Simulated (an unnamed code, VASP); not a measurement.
**One calculation of Rh, two programs**

The input INCAR:

```
SYSTEM = Rh
ALGO     = Fast           ! electronic algorithm
EDIFF    = 1E-7           ! SCF threshold, eV
ENCUT    = 520            ! plane-wave cutoff, eV
GGA      = PS             ! functional
ISIF     = 2              ! what is computed and relaxed
ISMEAR   = 0              ! smearing method
LASPH    = .TRUE.         ! aspherical terms in the spheres
LCHARG   = .TRUE.         ! write CHGCAR
LELF     = .TRUE.         ! ELF
LREAL    = .FALSE.        ! projectors in reciprocal space
LVHAR    = .TRUE.       
LWAVE    = .FALSE.        ! write WAVECAR
NBANDS   = 22             ! bands
NELM     = 80             ! most SCF steps
PREC     = Accurate       ! precision mode
SIGMA    = 0.15           ! smearing width, eV
```

KPOINTS

```
k-points
0
G
  18 18 12
  0 0 0
```

The input POSCAR:

```
Rh
1.0
    2.7309790422      0.0000000000      0.0000000000
   -1.3654895211      2.3650972278      0.0000000000
    0.0000000000      0.0000000000      4.4284890000
Rh
2
Direct
    0.6202382916      0.4601780129      0.7500000000
    0.3333333333      0.6666666667      0.2500000000
```

Input for the unnamed code:

```yaml
crystal:
  lattice:
    - [2.7309790422, 0.0, 0.0]
    - [-1.3654895211, 2.3650972278, 0.0]
    - [0.0, 0.0, 4.428489]
  atoms:
    - { symbol: Rh, position: [0.6202382916, 0.4601780129, 0.75] }
    - { symbol: Rh, position: [0.3333333333, 0.6666666667, 0.25] }
basis:
  ecutwfc: 420
kpoints:
  mp_grid: { grid: [18, 18, 12] }
hamiltonian:
  xc: pbesol
scf:
  occupations: { method: gaussian, width: 0.15 }
output:
  forces: true
  stress: true
  eigenvalues: true
```

Alike in both runs: task single point; functional PBEsol; k mesh 18 × 18 × 12; occupations gaussian, width 0.15 eV; no spin polarisation.

|  | VASP | unnamed code |
| --- | --- | --- |
| version | VASP 6.6.1 | unnamed code |
| potentials or method | VASP PAW PBE potentials, release 64 (Rh_pv) | scalar-relativistic, plane waves, PAW |
| plane-wave cutoff (eV) | 520 | 420 |
| valence electrons in the cell | 30 | 34 |

```tsv
	VASP	unnamed code	unnamed code less VASP
gap on the k mesh at the Fermi level (eV)	none	none	-
pressure (GPa)	-8.2	-8.1	+0.04
traceless stress, the component that is largest in VASP (GPa)	6.99	6.97	-0.026
rms of the force components (eV/Å)	0.741	0.741	-0.0008
```

VASP's potentials were made for PBE, not for PBEsol. Atom by atom the forces differ by 0.001 eV/Å (rms over components). A gap of «none» marks a metal or a gap that the smearing closes. VASP's potentials hold 30 valence electrons a cell and the unnamed code's 34, so a difference there can come from the potentials and not from the codes.

How long it took:

- unnamed code: 19 s of wall time on 1 thread of an AMD EPYC 7R43 (Zen 3), started by `dft run input.yaml --threads 1 --pin off --max-ram 2560MiB --backend cpu --events-out ev --progress --plain --runs-dir out`.

Each run was timed once on a host shared with other jobs, which can slow it. A run may also have computed things that aren't shown. The unnamed code was a development build. These times show the scale of the cost.
